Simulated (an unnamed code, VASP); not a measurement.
# CsO7: VASP beside the unnamed code

```
Cs O
1.0
     0.00000    3.49868    3.49868
     3.49868    0.00000    3.49868
     3.49868    3.49868    0.00000
Cs O
1 7
Direct
  0.00000 0.00000 0.00000
  0.50000 0.50000 0.50000
  0.00000 0.00000 0.50000
  0.50000 0.00000 0.50000
  0.00000 0.50000 0.50000
  0.50000 0.50000 0.00000
  0.00000 0.50000 0.00000
  0.50000 0.00000 0.00000
```

Change from the starting cell: species swapped into the LiPd7 type (Fm-3m, No. 225).

Alike in both runs: task relaxation of cell and atoms; functional PBE; k mesh 10 × 10 × 10; occupations gaussian, width 0.1 eV; no spin polarisation.

|  | VASP | unnamed code |
| --- | --- | --- |
| version | VASP 6.6.1 | unnamed code |
| potentials or method | VASP PAW PBE potentials, release 64 (Cs_sv, O) | scalar-relativistic, plane waves, PAW |
| plane-wave cutoff (eV) | 600 | 420 |
| valence electrons in the cell | 51 | 51 |

|  | VASP | unnamed code | unnamed code less VASP |
| --- | --- | --- | --- |
| gap on the k mesh at the Fermi level, each at its own relaxed structure (eV) | none | none | - |
| relaxed volume (Å³/atom) | 10.98 | 10.77 | -0.212 |
| relaxed length of the cell vector where the two differ most in proportion (Å) | 4.990 | 4.958 | -0.0323 |

A gap of «none» marks a metal or a gap that the smearing closes.

Spin-orbit coupling is off throughout.

Time and hardware:

- unnamed code: 22 s of wall time on 1 thread of an Intel Xeon 6975P-C (Granite Rapids), started by `dft run input.yaml --threads 1 --pin off --max-ram 2048MiB --backend cpu --events-out ev --progress --plain --runs-dir out`.

Each time is that of a single run on a shared host, so it is rough. The unnamed code's time covers its whole relaxation, of 5 steps. The unnamed code was a development build. These times show the scale of the cost.
